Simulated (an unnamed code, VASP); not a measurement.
## TePb in VASP and in the unnamed code

INCAR

```
ALGO     = Normal         # electronic algorithm
EDIFF    = 1E-7           # SCF threshold, eV
EDIFFG   = -0.002         # ionic threshold
ENCUT    = 500            # plane-wave cutoff, eV
GGA      = CA             # functional
GGA_COMPAT= False        
IBRION   = 2              # ionic algorithm
ISIF     = 3              # what is computed and relaxed
ISMEAR   = 0              # smearing method
LASPH    = True           # aspherical terms in the spheres
LCHARG   = False          # write CHGCAR
LREAL    = False          # projectors in reciprocal space
LWAVE    = False          # write WAVECAR
NELM     = 120            # most SCF steps
NELMIN   = 4            
NSW      = 100            # ionic steps
PREC     = Accurate       # precision mode
SIGMA    = 0.02           # smearing width, eV
```

The input KPOINTS:

```
k-points
0
Gamma
  6 6 6
```

Contents of POSCAR:

```
TePb
1.0
    0.0000000000      3.2270500000      3.2270500000
    3.2270500000      0.0000000000      3.2270500000
    3.2270500000      3.2270500000      0.0000000000
Te Pb
1 1
Direct
    0.5000000000      0.5000000000      0.5000000000
    0.0000000000      0.0000000000      0.0000000000
```

Input for the unnamed code:

```yaml
crystal:
  lattice:
    - [0.0, 3.22705, 3.22705]
    - [3.22705, 0.0, 3.22705]
    - [3.22705, 3.22705, 0.0]
  atoms:
    - { symbol: Te, position: [0.5, 0.5, 0.5] }
    - { symbol: Pb, position: [0.0, 0.0, 0.0] }
basis:
  ecutwfc: 420
kpoints:
  mp_grid: { grid: [6, 6, 6] }
hamiltonian:
  xc: lda
  pseudopotentials: { kind: paw, paw: { folder: soft_1 } }
scf:
  occupations: { method: gaussian, width: 0.02 }
output:
  forces: true
  stress: true
  eigenvalues: true
  write_density: true
  write_potential: true
  elf: true
  volumetric_format: npy
relax:
  adjacent_minimum: "off"
  f_tol: 0.002
  max_steps: 80
  cell: { stress_tol: 0.02 }
```

Alike in both runs: task relaxation of cell and atoms; functional LDA; k mesh 6 × 6 × 6; occupations gaussian, width 0.02 eV; no spin polarisation.

|  | VASP | unnamed code |
| --- | --- | --- |
| version | VASP 6.6.1 | unnamed code |
| potentials or method | VASP PAW LDA potentials, release 64 (Te, Pb_d) | scalar-relativistic, plane waves, PAW |
| plane-wave cutoff (eV) | 500 | 420 |
| valence electrons in the cell | 20 | 30 |

The unnamed code gave:

| Quantity | Value |
| --- | --- |
| gap on the k mesh at the Fermi level, each at its own relaxed structure (eV) | 0.58 |
| relaxed volume (Å³/atom) | 32.49 |
| relaxed length of the cell vector where the two differ most in proportion (Å) | 4.512 |

Question: Estimate VASP's values.

Answer: gap on the k mesh at the Fermi level, each at its own relaxed structure (eV): 0.56; relaxed volume (Å³/atom): 32.54; relaxed length of the cell vector where the two differ most in proportion (Å): 4.515.

The unnamed code warns that its potentials were made for another functional, while VASP's fit it. LDA's correlation is that of Perdew and Zunger in VASP and of Perdew and Wang (1992) in the unnamed code. VASP's potentials hold 20 valence electrons a cell and the unnamed code's 30, so a difference there can come from the potentials and not from the codes.

Spin-orbit coupling is off throughout.

How long it took:

|  | VASP | unnamed code |
| --- | --- | --- |
| wall time | not given | 1.4 s |
| run on | 1 core | 4 threads |
| processor | Intel Xeon (Emerald Rapids) | Intel Xeon 6975P-C (Granite Rapids) |
| launch command | `mpirun -np 1 vasp_std > vasp.out` | `dft run input.yaml --threads 4 --pin off --max-ram 10240MiB --backend cpu --events-out ev --progress --plain --runs-dir out` |

Each time is that of a single run on a host shared with other jobs, which can slow it. The unnamed code's time covers its whole relaxation, of 5 steps. The unnamed code was a development build. These times show the scale of the cost.
